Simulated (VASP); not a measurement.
## Sb: single point with PBE

Sb:

```
CELL_PARAMETERS angstrom
-1.57654 1.57654 2.71194
1.57654 -1.57654 2.71194
1.57654 1.57654 -2.71194
ATOMIC_POSITIONS crystal
Sb 0.00000 0.00000 0.00000
```

- Program: VASP 6.6.1
- Task: single point
- Functional: PBE
- Potentials or basis: VASP PAW PBE potentials, release 64 (Sb)
- Cutoff: 500 eV
- k mesh: 15 × 15 × 19
- Occupations: fermi-dirac, width 0.02 eV
- Spin: no spin polarisation

| Quantity | Value |
| --- | --- |
| Pressure | 1.8 GPa |
| Band gap on the k mesh | zero (an odd number of electrons rules out a gap without spin polarisation) |

Stress tensor (GPa, compression positive):
```
 1.94  0.24 -0.02
 0.24  1.94 -0.02
-0.02 -0.02  1.47
```

Levels at points of the mesh, in eV from the Fermi level:
```csv
k point,band 1,band 2,band 3,band 4,band 5,band 6
"(0.00, 0.00, 0.00)",-12.97,4.63,5.41,5.42,9.33,10.62
```

Wall time 4.5 min on 1 thread of Oxide Virtual Turin-like Processor, on a shared host, peak memory 0.5 GiB.

Caveat: spin-orbit coupling is left out, which moves the levels of the heavy elements; an odd number of electrons without spin polarisation forces a metal; a magnetic or distorted state may lie lower.
